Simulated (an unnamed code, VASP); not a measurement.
# One calculation of B3Ru, two programs

```
B Ru
1.0
     0.00000    2.55251    2.55251
     2.55251    0.00000    2.55251
     2.55251    2.55251    0.00000
B Ru
3 1
Direct
  0.25000 0.25000 0.25000
  0.75000 0.75000 0.75000
  0.50000 0.50000 0.50000
  0.00000 0.00000 0.00000
```

Change from the starting cell: species swapped into the V3Mo type (Fm-3m, No. 225).

Alike in both runs: functional PBE; k mesh 16 × 16 × 16; occupations gaussian, width 0.1 eV; no spin polarisation.

The unnamed code relaxed the structure, and its values are those at the end. VASP's run is a single point on that final structure, the one shown.

|  | VASP | unnamed code |
| --- | --- | --- |
| version | VASP 6.6.1 | unnamed code |
| potentials or method | VASP PAW PBE potentials, release 64 (B, Ru_pv) | scalar-relativistic, plane waves, PAW |
| plane-wave cutoff (eV) | 500 | 420 |
| valence electrons in the cell | 23 | 25 |

|  | VASP | unnamed code | unnamed code less VASP |
| --- | --- | --- | --- |
| gap on the k mesh at the Fermi level (eV) | none | none | - |
| pressure (GPa) | 0.0 | 0.0 | -0.03 |

A gap of «none» marks a metal or a gap that the smearing closes. VASP's potentials hold 23 valence electrons a cell and the unnamed code's 25, so a difference there can come from the potentials and not from the codes.

Time and hardware:

- unnamed code: 18 s of wall time on 1 thread of an Arm Neoverse V1, started by `dft run input.yaml --threads 1 --pin off --max-ram 2560MiB --backend cpu --events-out ev --progress --plain --runs-dir out`.

Each run was timed once on a host shared with other jobs, which can slow it. The unnamed code's time covers its whole relaxation, of 4 steps. The unnamed code was a development build. These times show the scale of the cost.
